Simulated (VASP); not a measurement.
Crystal: InGaSe.

```
In Ga Se
1.0
     2.43022   -3.92786    0.00000
     2.43022    3.92786    0.00000
     0.00000    0.00000    4.22082
In Ga Se
1 1 1
Direct
  0.00000 0.00000 0.50000
  0.00000 0.00000 0.00000
  0.50000 0.50000 0.00000
```

The cell was generated, and may not be a known phase.

```yaml
Program: VASP 6.6.1
Task: relaxation of cell and atoms
Functional: PBE
Potentials_or_basis: VASP PAW PBE potentials, release 64 (In_d, Ga_d, Se)
Cutoff: 500 eV
k_mesh: 4 × 4 × 3
Occupations: gaussian, width 0.15 eV
Spin: no spin polarisation
```

At the start: pressure 26.3 GPa; volume 26.86 Å³/atom.

Problem. How do energy, volume and symmetry change on relaxing?

Solution. Over 23 steps the energy falls by 1353.7 meV/atom and the volume is 27.57 Å³/atom (+2.7 %); space group Cmmm (No. 65, to 0.1 Å) before and after.

The path:
```tsv
step	energy change (eV)	largest force (eV/Å)	pressure (GPa)	volume (Å³)
1	0.0000	0.0000	26.33	80.58
2	-2.9869	0.0000	-4.02	136.27
3	-3.4075	0.0000	0.27	108.75
4	-3.4314	0.0000	-1.51	115.84
5	-3.4394	0.0000	-1.05	113.67
6	-3.4395	0.0000	-0.89	112.98
7	-3.4834	0.0000	-0.75	109.76
8	-3.6202	0.0000	-0.12	100.22
9	-3.8272	0.0000	2.54	81.71
10	-3.8366	0.0000	2.61	81.28
11	-3.8595	0.0000	2.91	80.00
12	-3.8720	0.0000	3.88	77.42
13	-3.8740	0.0000	3.58	78.16
14	-3.8937	0.0000	3.26	78.46
15	-3.9441	0.0000	2.41	79.38
16	-4.0113	0.0000	0.99	81.23
17	-4.0487	0.0000	-0.77	84.92
18	-4.0492	0.0000	-0.65	84.58
19	-4.0492	0.0000	-0.58	84.45
20	-4.0519	0.0000	-0.51	84.23
21	-4.0580	0.0000	-0.25	83.56
22	-4.0602	0.0000	0.38	82.23
23	-4.0611	0.0000	0.13	82.72
```

Final structure:
```xyz
3
Lattice="2.6127 -2.8432 0.0000 2.6127 2.8432 0.0000 0.0000 0.0000 5.5678" Properties=species:S:1:pos:R:3 pbc="T T T"
In    0.0000    0.0000    2.7839
Ga    0.0000    0.0000    0.0000
Se    2.6127    0.0000    0.0000
```

Caveat: the k points lie up to 0.41 Å⁻¹ apart in the final cell, too coarse for converged energies and pressures of a metal; a cell axis changed by over 15 % at a fixed basis, so the end point is rough.

Cost: the PBE cell relaxation behind this (3 atoms in its input) took 6.8 min of wall time on one MPI rank of Intel Xeon 8481C. The command was `mpirun -np 1 vasp_std > vasp.out`. The host was shared, so the time is rough.
